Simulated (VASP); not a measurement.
# GaAs (R3m) in VASP: a series of runs

The runs below take GaAs through single point, relaxation of the atoms, with PBE.

Program: VASP 6.6.1. These are calculated values, not measurements. Logs are shortened: lines on timing, memory, paths and dates and some standing lists are left out, and cuts for length are marked.

## (1) The cell of the first run

It takes space group R3m (No. 160, trigonal). Conventional cell: a = 4.059 Å, b = 4.059 Å, c = 10.172 Å, α = 90.00°, β = 90.00°, γ = 120.00°. Within 3.3 Å of Ga (site symmetry 3m) lie 4 As at 2.50 to 2.52 Å. As (site symmetry 3m) has 4 Ga at 2.50 to 2.52 Å within 3.3 Å.

## (2) Single point, PBE, non-collinear spin, zero start, spin-orbit coupling

File INCAR:

```
SYSTEM = GaAs
PREC = Accurate ; ENCUT = 500
EDIFF = 1E-6 ; ISMEAR = 0
SIGMA = 0.01 ; LREAL = .False.
LASPH = .True. ; NELM = 200
ALGO = Normal ; ISIF = 2
LWAVE = .False. ; LCHARG = .False.
MAGMOM = 0 0 0 0 0 0 ; LORBIT = 11
LSORBIT = .True. ; GGA_COMPAT = .False.
LORBMOM = .True. ; GGA = PE
NBANDS = 30
```

File KPOINTS:

```
Automatic mesh
0
Gamma
  8 8 8
  0 0 0
```

File POSCAR:

```
GaAs
1.0
    0.0439677779      2.9144355555      2.9144355555
    2.9144355555      0.0439677779      2.9144355555
    2.9144355555      2.9144355555      0.0439677779
Ga As
1 1
Direct
    0.0008859850      0.0008859850      0.0008859850
    0.2491140150      0.2491140150      0.2491140150
```

Potentials or basis: VASP PAW PBE potentials, release 64 (Ga_d, As).

Launch:

```sh
$ cat potpaw_PBE.64/Ga_d/POTCAR potpaw_PBE.64/As/POTCAR > POTCAR
$ mpirun -np 1 vasp_ncl > vasp.out
```

OUTCAR:

```text
SYSTEM = GaAs
   PREC = Accurate
   ENCUT = 500
   EDIFF = 1E-6
   ISMEAR = 0
   LREAL = .False.
   LASPH = .True.
   NELM = 200
   ISIF = 2
   LORBIT = 11
   LSORBIT = .True.
   GGA = PE

 ion  position               nearest neighbor table
   1  0.001  0.001  0.001-   2 2.50   2 2.50   2 2.50   2 2.52
   2  0.249  0.249  0.249-   1 2.50   1 2.50   1 2.50   1 2.52

  LATTYP: Found a trigonal (rhomboedric) cell.
 ALAT       =     4.1218687970
 COS(alpha) =     0.5150275984

  Lattice vectors:

 A1 = (   0.0439677779,   2.9144355555,   2.9144355555)
 A2 = (   2.9144355555,   0.0439677779,   2.9144355555)
 A3 = (   2.9144355555,   2.9144355555,   0.0439677779)

Analysis of symmetry for initial positions (statically):
=====================================================================
 Subroutine PRICEL returns:
 Original cell was already a primitive cell.

 Routine SETGRP: Setting up the symmetry group for a
 trigonal (rhombohedral) supercell.

 Subroutine GETGRP returns: Found  6 space group operations
 (whereof  6 operations were pure point group operations)
 out of a pool of 12 trial point group operations.

The static configuration has the point symmetry C_3v.

Analysis of symmetry for dynamics (positions and initial velocities):
=====================================================================
 Subroutine PRICEL returns:
 Original cell was already a primitive cell.

 Routine SETGRP: Setting up the symmetry group for a
 trigonal (rhombohedral) supercell.

 Subroutine GETGRP returns: Found  6 space group operations
 (whereof  6 operations were pure point group operations)
 out of a pool of 12 trial point group operations.

The dynamic configuration has the point symmetry C_3v.

Analysis of structural, dynamic, and magnetic symmetry:
=====================================================================
 Subroutine PRICEL returns:
 Original cell was already a primitive cell.

 Routine SETGRP: Setting up the symmetry group for a
 trigonal (rhombohedral) supercell.

 Subroutine GETGRP returns: Found  6 space group operations
 (whereof  6 operations were pure point group operations)
 out of a pool of 12 trial point group operations.

[... 972 lines left out ...]
 -----------------------------------------------------------------------------------
      0.00520      0.00520      0.00520         0.000532      0.000532      0.000532
      1.46301      1.46301      1.46301        -0.000532     -0.000532     -0.000532
 -----------------------------------------------------------------------------------
    total drift:                               -0.000057     -0.000057     -0.000057

  FREE ENERGIE OF THE ION-ELECTRON SYSTEM (eV)
  ---------------------------------------------------
  free  energy   TOTEN  =        -8.2816011068 eV

  energy  without entropy=       -8.2816011063  energy(sigma->0) =       -8.28160111

 orbital moment (x)

 # of ion     p       d       tot
 ----------------------------------------
  1         0.000  -0.000   0.000
  2         0.000  -0.000   0.000
 ----------------------------------------
            0.000  -0.000   0.000

 orbital moment (y)

 # of ion     p       d       tot
 ----------------------------------------
  1        -0.000  -0.000  -0.000
  2        -0.000  -0.000  -0.000
 ----------------------------------------
           -0.000  -0.000  -0.000

 orbital moment (z)

 # of ion     p       d       tot
 ----------------------------------------
  1         0.000  -0.000   0.000
  2         0.000  -0.000  -0.000
 ----------------------------------------
            0.000  -0.000   0.000

 Spin-Orbit-Coupling matrix elements

 Ion:    1  E_soc:     -0.0116123
 l=   1
     0.0000000    -0.0011119    -0.0011119
    -0.0011119     0.0000000    -0.0011119
    -0.0011119    -0.0011119     0.0000000
 l=   2
     0.0000000    -0.0001617     0.0000000    -0.0001617    -0.0006617
    -0.0001617     0.0000000    -0.0004963    -0.0001617    -0.0001654
     0.0000000    -0.0004963     0.0000000    -0.0004963     0.0000000
    -0.0001617    -0.0001617    -0.0004963     0.0000000    -0.0001654
    -0.0006617    -0.0001654     0.0000000    -0.0001654     0.0000000
 l=   3
     0.0000000     0.0000000     0.0000000     0.0000000     0.0000000     0.0000000     0.0000000
     0.0000000     0.0000000     0.0000000     0.0000000     0.0000000     0.0000000     0.0000000
     0.0000000     0.0000000     0.0000000     0.0000000     0.0000000     0.0000000     0.0000000
     0.0000000     0.0000000     0.0000000     0.0000000     0.0000000     0.0000000     0.0000000
     0.0000000     0.0000000     0.0000000     0.0000000     0.0000000     0.0000000     0.0000000
     0.0000000     0.0000000     0.0000000     0.0000000     0.0000000     0.0000000     0.0000000
     0.0000000     0.0000000     0.0000000     0.0000000     0.0000000     0.0000000     0.0000000

 Ion:    2  E_soc:     -0.0248749
 l=   1
     0.0000000    -0.0041391    -0.0041391
    -0.0041391     0.0000000    -0.0041391
    -0.0041391    -0.0041391     0.0000000
 l=   2
     0.0000000    -0.0000033     0.0000000    -0.0000033    -0.0000034
    -0.0000033     0.0000000    -0.0000025    -0.0000033    -0.0000008
     0.0000000    -0.0000025     0.0000000    -0.0000025     0.0000000
    -0.0000033    -0.0000033    -0.0000025     0.0000000    -0.0000008
    -0.0000034    -0.0000008     0.0000000    -0.0000008     0.0000000
 l=   3
     0.0000000     0.0000000     0.0000000     0.0000000     0.0000000     0.0000000     0.0000000
     0.0000000     0.0000000     0.0000000     0.0000000     0.0000000     0.0000000     0.0000000
     0.0000000     0.0000000     0.0000000     0.0000000     0.0000000     0.0000000     0.0000000
     0.0000000     0.0000000     0.0000000     0.0000000     0.0000000     0.0000000     0.0000000
     0.0000000     0.0000000     0.0000000     0.0000000     0.0000000     0.0000000     0.0000000
     0.0000000     0.0000000     0.0000000     0.0000000     0.0000000     0.0000000     0.0000000
     0.0000000     0.0000000     0.0000000     0.0000000     0.0000000     0.0000000     0.0000000

 total charge

# of ion       s       p       d       tot
------------------------------------------
    1        0.885   0.735   9.982  11.602
    2        1.217   1.549   0.027   2.792
--------------------------------------------------
tot          2.101   2.284  10.009  14.394

 magnetization (x)

# of ion       s       p       d       tot
------------------------------------------
    1        0.000   0.000  -0.000   0.000
    2        0.000  -0.000   0.000  -0.000
--------------------------------------------------
tot          0.000  -0.000   0.000  -0.000

 magnetization (y)

# of ion       s       p       d       tot
------------------------------------------
    1        0.000  -0.000   0.000  -0.000
    2       -0.000   0.000   0.000   0.000
--------------------------------------------------
tot         -0.000   0.000   0.000  -0.000

 magnetization (z)

# of ion       s       p       d       tot
------------------------------------------
    1        0.000   0.000   0.000   0.000
    2        0.000   0.000   0.000   0.000
--------------------------------------------------
tot          0.000   0.000   0.000   0.000
```

OSZICAR:

```text
N       E                     dE             d eps       ncg     rms          rms(c)
DAV:   1     0.127772517607E+03    0.12777E+03   -0.81290E+03  7788   0.161E+03
DAV:   2     0.841770007201E+01   -0.11935E+03   -0.11284E+03  7766   0.426E+02
DAV:   3    -0.786858812798E+01   -0.16286E+02   -0.16081E+02  8562   0.113E+02
DAV:   4    -0.841975241548E+01   -0.55116E+00   -0.55010E+00  8650   0.225E+01
DAV:   5    -0.842931696828E+01   -0.95646E-02   -0.95633E-02  8270   0.293E+00    0.271E+00
DAV:   6    -0.829443663155E+01    0.13488E+00   -0.18362E-01 10508   0.790E+00    0.156E+00
DAV:   7    -0.828013596680E+01    0.14301E-01   -0.86583E-02  8032   0.202E+00    0.576E-01
DAV:   8    -0.828124571269E+01   -0.11097E-02   -0.14019E-02  8796   0.177E+00    0.110E-01
DAV:   9    -0.828145694913E+01   -0.21124E-03   -0.19060E-03  8838   0.844E-01    0.668E-02
DAV:  10    -0.828152459607E+01   -0.67647E-04   -0.22809E-04  8684   0.131E-01    0.313E-02
DAV:  11    -0.828158685894E+01   -0.62263E-04   -0.55264E-05  8082   0.770E-02    0.132E-02
DAV:  12    -0.828160112057E+01   -0.14262E-04   -0.26368E-05  8016   0.331E-02    0.346E-03
DAV:  13    -0.828160110676E+01    0.13811E-07   -0.58048E-07  6948   0.577E-03
   1 F= -.82816011E+01 E0= -.82816011E+01  d E =-.434988E-09  mag=     0.0000    -0.0000     0.0000
```

It took 4 min on 1 thread of Oxide Virtual Turin-like, shared host; peak memory 0.4 GiB.

Results:

```yaml
Free_energy: -8.2816 eV
Pressure: -1.0 GPa
Net_moment: 0.00 μB per cell
Valence_electrons_inside_the_program's_atomic_spheres: Ga 11.60; As 2.79
```

Moments on the atoms (μB; x, y, z):
```
Ga  0.00 0.00 0.00
As  0.00 0.00 0.00
```

## (3) Relaxation of the atoms, PBE

This run uses another cell than the first one, of 23.50 Å³/atom.

File INCAR:

```
ALGO = Normal ; EDIFF = 1E-7
EDIFFG = -0.001 ; ENCUT = 450
GGA = PE ; GGA_COMPAT = False
IBRION = 2 ; ISIF = 2
ISMEAR = 0 ; LASPH = True
LCHARG = False ; LREAL = False
LWAVE = False ; NELM = 120
NELMIN = 4 ; NSW = 80
PREC = Accurate ; SIGMA = 0.01
```

File KPOINTS:

```
k-points
0
Gamma
  8 8 8
```

File POSCAR:

```
GaAs
1.0
    0.0251244442      2.8767488887      2.8767488887
    2.8767488887      0.0251244442      2.8767488887
    2.8767488887      2.8767488887      0.0251244442
Ga As
1 1
Direct
    0.0000000000      0.0000000000      0.0000000000
    0.2500000000      0.2500000000      0.2500000000
```

Potentials or basis: VASP PAW PBE potentials, release 64 (Ga_d, As).

Launch:

```sh
$ cat potpaw_PBE.64/Ga_d/POTCAR potpaw_PBE.64/As/POTCAR > POTCAR
$ mpirun -np 1 vasp_std > vasp.out
```

Wall time 67 s (1 thread of Oxide Virtual Turin-like, shared host); peak memory 0.14 GiB.

The run converged. Its results:

| Property | Result |
| --- | --- |
| Free energy | -8.2677 eV |
| Energy gained by relaxing | 0.3 meV/atom |
| Ionic steps | 3 |
| Pressure after relaxing | 0.6 GPa |
| Band gap on the k mesh | 0.20 eV |

Stress tensor (GPa, compression positive):
```
 0.63 -0.46 -0.46
-0.46  0.63 -0.46
-0.46 -0.46  0.63
```

Step by step:
```csv
step,energy change (eV),largest force (eV/Å),pressure (GPa)
1,0.0000,0.0927,0.65
2,-0.0005,0.0179,0.64
3,-0.0005,0.0000,0.63
```

Final structure:
```
Ga As
1.0
     0.02512    2.87675    2.87675
     2.87675    0.02512    2.87675
     2.87675    2.87675    0.02512
Ga As
1 1
Direct
  0.00055 0.00055 0.00055
  0.24945 0.24945 0.24945
```

Levels at points of the mesh, in eV from the valence-band top:
```
           k point  band 7  band 8  band 9  band 10  band 11  band 12
(0.00, 0.00, 0.00)   -0.10    0.00    0.00     0.19     3.60     3.73
(0.50, 0.00, 0.00)   -6.46   -1.16   -1.11     0.82     4.54     4.60
(0.50, 0.50, 0.00)   -6.67   -2.62   -2.53     1.48     1.67     9.80
(0.50, 0.50, 0.50)   -6.48   -1.05   -1.05     0.98     4.65     4.65
```

Caveat: semilocal functionals underestimate gaps, and a narrow one can read as zero.
